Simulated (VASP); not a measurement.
# AlAs in VASP: single point with PBE+D3(BJ)

Aim: the single point of AlAs with PBE+D3(BJ).

Program: VASP 6.6.1. These are calculated values, not measurements. Logs are shortened: lines on timing, memory, paths and dates and some standing lists are left out, and cuts for length are marked.

## Step 1: The cell of the first run

The cell holds a slab with vacuum, 4 atoms: a = 4.038 Å, b = 4.038 Å, c = 18.417 Å, α = 90.00°, β = 90.00°, γ = 120.00°.

## Step 2: Single point, PBE+D3(BJ) (layers slid over each other)

INCAR reads:

```
SYSTEM = AlAs
PREC = Accurate
ENCUT = 400
EDIFF = 1E-6
ISMEAR = 0
SIGMA = 0.05
LREAL = .False.
LASPH = .True.
NELM = 120
ALGO = Normal
ISIF = 2
LWAVE = .False.
LCHARG = .False.
LDIPOL = .True.
IDIPOL = 3
DIPOL = 0.5 0.5 0.372
GGA = PE
IVDW = 12
NBANDS = 16
GGA_COMPAT = .False.
NELMDL = -8
```

KPOINTS reads:

```
regular mesh
0
Gamma
  9 9 1
  0 0 0
```

POSCAR reads:

```
AlAs
1.0
    4.0381638224      0.0000000000      0.0000000000
   -2.0190819112      3.4971524548      0.0000000000
    0.0000000000      0.0000000000     18.4172775195
Al As
2 2
Direct
    0.3333333333      0.6666666667      0.2692384232
    0.0000000000      1.2222222222      0.4988401521
    0.6666666667      0.3333333333      0.2443357872
    0.3333333333      0.8888888889      0.4739375160
```

Potentials or basis: VASP PAW PBE potentials, release 64 (Al, As).

Started as:

```console
$ cat potpaw_PBE.64/Al/POTCAR potpaw_PBE.64/As/POTCAR > POTCAR
$ mpirun -np 1 vasp_std > vasp.out
```

OUTCAR:

```text
SYSTEM = AlAs
   PREC = Accurate
   ENCUT = 400
   EDIFF = 1E-6
   ISMEAR = 0
   LREAL = .False.
   LASPH = .True.
   NELM = 120
   ISIF = 2
   GGA = PE
   IVDW = 12
   NELMDL = -8
 IVDW          = 12

 ion  position               nearest neighbor table
   1  0.333  0.667  0.269-   3 2.38   3 2.38   3 2.38
   2  0.000  0.222  0.499-   4 2.38   4 2.38   4 2.38
   3  0.667  0.333  0.244-   1 2.38   1 2.38   1 2.38
   4  0.333  0.889  0.474-   2 2.38   2 2.38   2 2.38

  LATTYP: Found a hexagonal cell.
 ALAT       =     4.0381638224
 C/A-ratio  =     4.5608049424

  Lattice vectors:

 A1 = (   4.0381638224,   0.0000000000,   0.0000000000)
 A2 = (  -2.0190819112,   3.4971524548,   0.0000000000)
 A3 = (   0.0000000000,   0.0000000000,  18.4172775195)

Analysis of symmetry for initial positions (statically):
=====================================================================
 Subroutine PRICEL returns:
 Original cell was already a primitive cell.

 Routine SETGRP: Setting up the symmetry group for a
 hexagonal supercell.

 Subroutine GETGRP returns: Found  1 space group operations
 (whereof  1 operations were pure point group operations)
 out of a pool of 24 trial point group operations.

The static configuration has the point symmetry C_1 .

Analysis of symmetry for dynamics (positions and initial velocities):
=====================================================================
 Subroutine PRICEL returns:
 Original cell was already a primitive cell.

 Routine SETGRP: Setting up the symmetry group for a
 hexagonal supercell.

 Subroutine GETGRP returns: Found  1 space group operations
 (whereof  1 operations were pure point group operations)
 out of a pool of 24 trial point group operations.

The dynamic configuration has the point symmetry C_1 .

 Subroutine INISYM returns: Found  1 space group operations
 (whereof  1 operations are pure point group operations),
 and found     1 'primitive' translations

----------------------------------------------------------------------------------------

                                     Primitive cell

  volume of cell :     260.0902

  direct lattice vectors                    reciprocal lattice vectors
     4.038163822  0.000000000  0.000000000     0.247637303  0.142973464  0.000000000
    -2.019081911  3.497152455  0.000000000     0.000000000  0.285946928  0.000000000
     0.000000000  0.000000000 18.417277520     0.000000000  0.000000000  0.054296842

  length of vectors
     4.038163822  4.038163822 18.417277520     0.285946928  0.285946928  0.054296842

  position of ions in fractional coordinates (direct lattice)
     0.333333333  0.666666667  0.269238423
     0.000000000  0.222222222  0.498840152
     0.666666667  0.333333333  0.244335787
     0.333333333  0.888888889  0.473937516

  ion indices of the primitive-cell ions
   primitive index   ion index
                 1           1
                 2           2
                 3           3
                 4           4

----------------------------------------------------------------------------------------

 KPOINTS: regular mesh

Automatic generation of k-mesh.
 Grid dimensions read from file:
 generate k-points for:    9    9    1

 Generating k-lattice:

  Cartesian coordinates                     Fractional coordinates (reciprocal lattice)
     0.027515256  0.015885940  0.000000000     0.111111111  0.000000000  0.000000000
     0.000000000  0.031771881  0.000000000     0.000000000  0.111111111  0.000000000
     0.000000000  0.000000000  0.054296842     0.000000000  0.000000000  1.000000000

  Length of vectors
     0.031771881  0.031771881  0.054296842

  Shift w.r.t. Gamma in fractional coordinates (k-lattice)
     0.000000000  0.000000000  0.000000000

 Subroutine IBZKPT returns following result:
 ===========================================

 Found     41 irreducible k-points:

 Following reciprocal coordinates:
            Coordinates               Weight
  0.000000  0.000000  0.000000      1.000000
  0.111111 -0.000000  0.000000      2.000000
  0.000000  0.111111  0.000000      2.000000
 -0.111111  0.111111  0.000000      2.000000
  0.222222  0.000000  0.000000      2.000000
  0.000000  0.222222  0.000000      2.000000
[... 16 lines left out ...]
  0.333333  0.111111  0.000000      2.000000
 -0.111111  0.444444  0.000000      2.000000
 [... further k-points ...]
   k-points           NKPTS =     41   k-points in BZ     NKDIM =     41   number of bands    NBANDS=     16
   number of dos      NEDOS =    301   number of ions     NIONS =      4
   total plane-waves  NPLWV =  94080
   dimension x,y,z NGX =    28 NGY =   28 NGZ =  120
   dimension x,y,z NGXF=    56 NGYF=   56 NGZF=  240
   ions per type =               2   2
   NGX,Y,Z   is equivalent  to a cutoff of  11.53, 11.53, 10.83 a.u.
   NGXF,Y,Z  is equivalent  to a cutoff of  23.05, 23.05, 21.66 a.u.
 SYSTEM =  AlAs
   PREC   = accura    normal or accurate (medium, high low for compatibility)
   ISTART =      0    job   : 0-new  1-cont  2-samecut
   ICHARG =      2    charge: 1-file 2-atom 10-const
   ISPIN  =      1    spin polarized calculation?
   LNONCOLLINEAR =      F non collinear calculations
   LSORBIT =      F    spin-orbit coupling
   LASPH  =      T    aspherical Exc in radial PAW
   ENCUT  =  400.0 eV  29.40 Ry    5.42 a.u.   6.59  6.59 30.03*2*pi/ulx,y,z
   NELM   =    120;   NELMIN=  2; NELMDL= -8     # of ELM steps
   EDIFF  = 0.1E-05   stopping-criterion for ELM
   LREAL  =      F    real-space projection
   EDIFFG = 0.1E-04   stopping-criterion for IOM
   NSW    =      0    number of steps for IOM
   IBRION =     -1    ionic relax: 0-MD 1-quasi-New 2-CG
   NFREE  =      0    steps in history (QN), initial steepest desc. (CG)
   ISIF   =      2    stress and relaxation
   ISYM   =      2    0-nonsym 1-usesym 2-fastsym
   POTIM  = 0.5000    time-step for ionic-motion
   TEBEG  =    0.0;   TEEND  =   0.0 temperature during run
   PSTRESS=    0.0 pullay stress
   NELECT =      16.0000    total number of electrons
   NUPDOWN=      -1.0000    fix difference up-down
   EMIN   =  10.00;   EMAX   =-10.00  energy-range for DOS
   EFERMI =   0.00;   METHOD = LEGACY
   ISMEAR =     0;   SIGMA  =   0.05  broadening in eV -4-tet -1-fermi 0-gaus
   EFERMI_NEDOS =   21; number of points for ismear=-14 and -15
   IALGO  =     38    algorithm
   IMIX   =      4    mixing-type and parameters
     AMIX     =   0.40;   BMIX     =  1.00
     AMIX_MAG =   1.60;   BMIX_MAG =  1.00
  volume/ion in A,a.u.               =      65.02       438.79
  Fermi-wavevector in a.u.,A,eV,Ry     =   0.646259  1.221253  5.682489  0.417651
  Thomas-Fermi vector in A             =   1.714184
   LORBIT       =      0    0 simple, 1 ext, 2 COOP (PROOUT), +10 PAW based schemes
   GGA     = PE    functional components
   LHFCALC =     F    Hartree Fock is set to
   AEXX    =    0.0000 exact exchange contribution
   IVDW    =    12    specifies the selected vdW correction
   LEPSILON=     F    determine dielectric tensor
   LRPA    =     F    only Hartree local field effects (RPA)
 non-spin polarized calculation
 Gauss-broadening in eV      SIGMA  =   0.05
  energy-cutoff  :      400.00
  volume of cell :      260.09
 maximum number of plane-waves:      4789
   NGX = 13   NGY = 13   NGZ = 61

 number of electron      15.9999999 magnetization

 dipolmoment           0.000000      0.000000     -0.138611 electrons x Angstroem

 Free energy of the ion-electron system (eV)
  ---------------------------------------------------
  ext. energy  EPLUGINS =         0.00000000
  ---------------------------------------------------
  free energy    TOTEN  =       -16.81287159 eV

  energy without entropy =      -16.81287159  energy(sigma->0) =      -16.81287159

 E-fermi :  -1.3847     XC(G=0):  -4.0891

 val. band max:       -1.6024342643   @ k =   0.3333   0.3333   0.0000
 cond. band min:      -0.7253238041   @ k =   0.0000   0.0000   0.0000
 fundamental gap:      0.8771104602
 Fermi energy:        -1.3847213872

 k-point     1 :       0.0000    0.0000    0.0000
  band No.  band energies     occupation
      1     -13.4608      2.00000
      2     -12.4678      2.00000
      3      -4.8892      2.00000
      4      -3.4513      2.00000
      5      -3.1093      2.00000
      6      -3.1036      2.00000
[... 8 lines left out ...]
     15       3.0938      0.00000
     16       3.1713      0.00000

 k-point     2 :       0.1111   -0.0000    0.0000
  band No.  band energies     occupation
      1     -13.3618      2.00000
      2     -12.3687      2.00000
      3      -4.8287      2.00000
      4      -4.0453      2.00000
      5      -3.3636      2.00000
      6      -3.2756      2.00000
[... 8 lines left out ...]
     15       3.0256      0.00000
     16       3.2975      0.00000

 k-point     3 :       0.0000    0.1111    0.0000
  band No.  band energies     occupation
      1     -13.3617      2.00000
      2     -12.3687      2.00000
      3      -4.8272      2.00000
      4      -4.0496      2.00000
      5      -3.3597      2.00000
      6      -3.2784      2.00000
[... 8 lines left out ...]
     15       3.1021      0.00000
     16       3.2677      0.00000

 k-point     4 :      -0.1111    0.1111    0.0000
  band No.  band energies     occupation
      1     -13.3617      2.00000
      2     -12.3686      2.00000
      3      -4.8247      2.00000
      4      -4.0606      2.00000
      5      -3.3528      2.00000
      6      -3.2747      2.00000
[... 8 lines left out ...]
     15       2.9355      0.00000
     16       3.3455      0.00000
[... 324 lines left out ...]
 k-point    22 :       0.3333   -0.1111    0.0000
  band No.  band energies     occupation
      1     -12.8383      2.00000
      2     -11.8446      2.00000
      3      -6.3303      2.00000
      4      -5.3824      2.00000
      5      -4.1958      2.00000
      6      -3.9116      2.00000
[... 8 lines left out ...]
     15       3.6964      0.00000
     16       4.2506      0.00000

 k-point    23 :       0.3333    0.1111    0.0000
  band No.  band energies     occupation
      1     -12.4751      2.00000
      2     -11.4813      2.00000
      3      -7.2602      2.00000
      4      -6.2978      2.00000
      5      -4.5719      2.00000
      6      -3.6032      2.00000
[... 8 lines left out ...]
     15       4.5148      0.00000
     16       4.8546      0.00000

 k-point    24 :      -0.1111    0.4444    0.0000
  band No.  band energies     occupation
      1     -12.4742      2.00000
      2     -11.4814      2.00000
      3      -7.2653      2.00000
      4      -6.2973      2.00000
      5      -4.5675      2.00000
      6      -3.5899      2.00000
[... 8 lines left out ...]
     15       4.5294      0.00000
     16       4.9053      0.00000

 [... further k-points ...]

------------------------ aborting loop because EDIFF is reached ----------------------------------------

 vacuum level on the upper side and lower side of the slab       (xc-potential included)        -0.872         0.841

 Edisp (eV)   -0.71050

 E8    (eV) :    -0.3187

  FORCE on cell =-STRESS in cart. coord.  units (eV):
  Direction    XX          YY          ZZ          XY          YZ          ZX
  --------------------------------------------------------------------------------------
  -------------------------------------------------------------------------------------
  Total       0.06439     0.14846    -0.75842     0.07882    -0.26858     0.03359
  in kB       0.39666     0.91453    -4.67193     0.48551    -1.65446     0.20689
  external pressure =       -1.12 kB  Pullay stress =        0.00 kB

 VOLUME and BASIS-vectors are now :
 -----------------------------------------------------------------------------
  energy-cutoff  :      400.00
  volume of cell :      260.09
      direct lattice vectors                 reciprocal lattice vectors
     4.038163822  0.000000000  0.000000000     0.247637303  0.142973464  0.000000000
    -2.019081911  3.497152455  0.000000000     0.000000000  0.285946928  0.000000000
     0.000000000  0.000000000 18.417277520     0.000000000  0.000000000  0.054296842

 POSITION                                       TOTAL-FORCE (eV/Angst)
 -----------------------------------------------------------------------------------
     -0.00000      2.33143      4.95864        -0.021692      0.015374      0.189143
     -0.44868      0.77714      9.18728        -0.015712      0.032815     -0.041327
      2.01908      1.16572      4.50000         0.009705      0.053320      0.002245
     -0.44868      3.10858      8.72864         0.027699     -0.101510     -0.150061
 -----------------------------------------------------------------------------------
    total drift:                               -0.000007     -0.000015      0.000052

  FREE ENERGIE OF THE ION-ELECTRON SYSTEM (eV)
  ---------------------------------------------------
  free  energy   TOTEN  =       -17.5233694616 eV

  energy  without entropy=      -17.5233694616  energy(sigma->0) =      -17.52336946

 vacuum level on the upper side and lower side of the slab         2.210         4.000
```

Wall time 4.2 min (1 thread of Intel Xeon 8481C, shared host); peak memory 0.35 GiB.

Results:

```yaml
Free_energy: -17.5234 eV
Largest_force: 0.191 eV/Å
Band_gap_on_the_k_mesh: 0.88 eV (least direct gap 1.12 eV)
Dispersion_energy_per_atom: -0.178 eV
```

Forces on the atoms (eV/Å):
```
Al  -0.022  0.015  0.189
Al  -0.016  0.033 -0.041
As   0.010  0.053  0.002
As   0.028 -0.102 -0.150
```

Levels at points of the mesh, in eV from the valence-band top:
| k point | band 5 | band 6 | band 7 | band 8 | band 9 | band 10 | band 11 | band 12 |
| --- | --- | --- | --- | --- | --- | --- | --- | --- |
| (0.00, 0.00, 0.00) | -1.51 | -1.50 | -0.52 | -0.52 | 0.88 | 1.89 | 2.82 | 3.81 |

Caveat: the cell differs from its parent crystal (layers slid over each other).
